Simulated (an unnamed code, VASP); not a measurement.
## Two plane-wave programs on Cd2SbO2

```
Cd Sb O
1.0
     3.17037    0.00000    0.00000
     0.00000    3.17037    0.00000
     0.00000    0.00000    8.95743
Cd Sb O
2 1 2
Direct
  0.50000 0.50000 0.33149
  0.00000 0.00000 0.65841
  0.00000 0.00000 0.00309
  0.00000 0.00000 0.24894
  0.50000 0.50000 0.57807
```

Alike in both runs: functional PBE; k mesh 10 × 10 × 4; occupations gaussian, width 0.1 eV; no spin polarisation.

The unnamed code relaxed the structure, and its values are those at the end. VASP's run is a single point on that final structure, the one shown.

```csv
,VASP,unnamed code
version,VASP 6.6.1,unnamed code
potentials or method,"VASP PAW PBE potentials, release 64 (Cd_sv_GW, Sb_d_GW, O)","scalar-relativistic, plane waves, PAW"
plane-wave cutoff (eV),700,420
valence electrons in the cell,67,67
```

|  | VASP | unnamed code | unnamed code less VASP |
| --- | --- | --- | --- |
| gap on the k mesh at the Fermi level (eV) | none | none | - |
| pressure (GPa) | -0.1 | 0.0 | +0.08 |
| rms of the force components (eV/Å) | 0.007 | 0.000 | -0.0067 |

A gap of «none» marks a metal or a gap that the smearing closes.

Neither program's run includes spin-orbit coupling.

Cost of the runs:

- unnamed code: 16 s of wall time on 3 threads of an Intel Xeon 6975P-C (Granite Rapids), started by `dft run input.yaml --threads 3 --pin off --max-ram 7680MiB --backend cpu --events-out ev --progress --plain --runs-dir out`.

Each time is that of a single run on a shared host, so it is rough. The unnamed code's time covers its whole relaxation, of 4 steps. The unnamed code was a development build.
